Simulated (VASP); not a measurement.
Here is a VASP 6.6.1 calculation.

The input INCAR:

```
SYSTEM = GaBiSe3
  ALGO = Normal
  EDIFF = 1E-6
  ENCUT = 500
  GGA = PE
  GGA_COMPAT = .FALSE.
  ISIF = 2
  ISMEAR = 0
  LASPH = .TRUE.
  LCHARG = .FALSE.
  LREAL = .FALSE.
  LWAVE = .FALSE.
  NBANDS = 31
  NELM = 120
  PREC = Accurate
  SIGMA = 0.15
```

File KPOINTS:

```
k-points
0
G
  3 3 3
  0 0 0
```

POSCAR

```
GaBiSe3
1.0
   -2.9184923880      2.6212976198      4.0182279582
    2.9184923880     -2.6212976198      4.0182279582
    2.9184923880      2.6212976198     -4.0182279582
Ga Bi Se
1 1 3
Direct
    0.5000000000      0.5000000000      0.0000000000
    0.5000000000      0.0000000000      0.5000000000
    0.0000000000      0.5000000000      0.5000000000
    0.8122657515      0.8122657515      0.0000000000
    0.1877342485      0.1877342485      0.0000000000
```

Potentials or basis: VASP PAW PBE potentials, release 64 (Ga_d, Bi_d, Se).

Launch:

```console
$ cat potpaw_PBE.64/Ga_d/POTCAR potpaw_PBE.64/Bi_d/POTCAR potpaw_PBE.64/Se/POTCAR > POTCAR
$ mpirun -np 1 vasp_std > vasp.out
```

(1) What does it give for the band gap on the k mesh?

(2) Estimate the largest force.

(3) Predict the pressure.

Answers

(1) zero (bands 23 and 24 overlap by 0.51 eV).

(2) 0.064 eV/Å.

(3) 0.2 GPa.

Caveat: the k points lie up to 0.48 Å⁻¹ apart, too coarse for converged energies and pressures of a metal; spin-orbit coupling is left out, which moves the levels of the heavy elements.

Cost: the PBE single point behind this (5 atoms in its input) needed 35 s of wall time on one MPI rank of Intel Xeon 8481C. The host was shared with other jobs, which can slow a run.
